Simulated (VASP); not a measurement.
Zn: single point with PBE

Zn:

```
CELL_PARAMETERS angstrom
0.00000 2.89446 2.93799
2.89446 0.00000 2.93799
2.89446 2.89446 0.00000
ATOMIC_POSITIONS crystal
Zn 0.00000 0.00000 0.00000
Zn 0.25000 0.25000 0.25000
```

This cell differs from its parent crystal: z stretched by +1 % at fixed volume.

```json
{"Program": "VASP 6.6.1", "Task": "single point", "Functional": "PBE", "Potentials or basis": "VASP PAW PBE potentials, release 64 (Zn)", "Cutoff": "520 eV", "k mesh": "11 × 11 × 11", "Occupations": "fermi-dirac, width 0.05 eV", "Spin": "no spin polarisation", "Dipole correction": "no", "Further INCAR settings": "ALGO = Normal; EDIFF = 1e-07; NBANDS = 19"}
```

- Pressure: 0.2 GPa
- Band gap on the k mesh: zero (band 12 reaches 5.42 eV, above the bottom of band 13 at -0.37 eV)

Stress tensor (GPa, compression positive):
```
0.11 0.00 0.00
0.00 0.11 0.00
0.00 0.00 0.29
```

Levels at points of the mesh, in eV from the Fermi level:
| k point | band 8 | band 9 | band 10 | band 11 | band 12 | band 13 | band 14 | band 15 | band 16 | band 17 |
| --- | --- | --- | --- | --- | --- | --- | --- | --- | --- | --- |
| (0.00, 0.00, 0.00) | -6.95 | -6.95 | -6.76 | -6.76 | 5.12 | 5.22 | 5.22 | 6.65 | 6.65 | 6.70 |

Wall time 58 s on 1 thread of Intel Xeon 6975P-C, with other jobs on the host, peak memory 0.24 GiB.
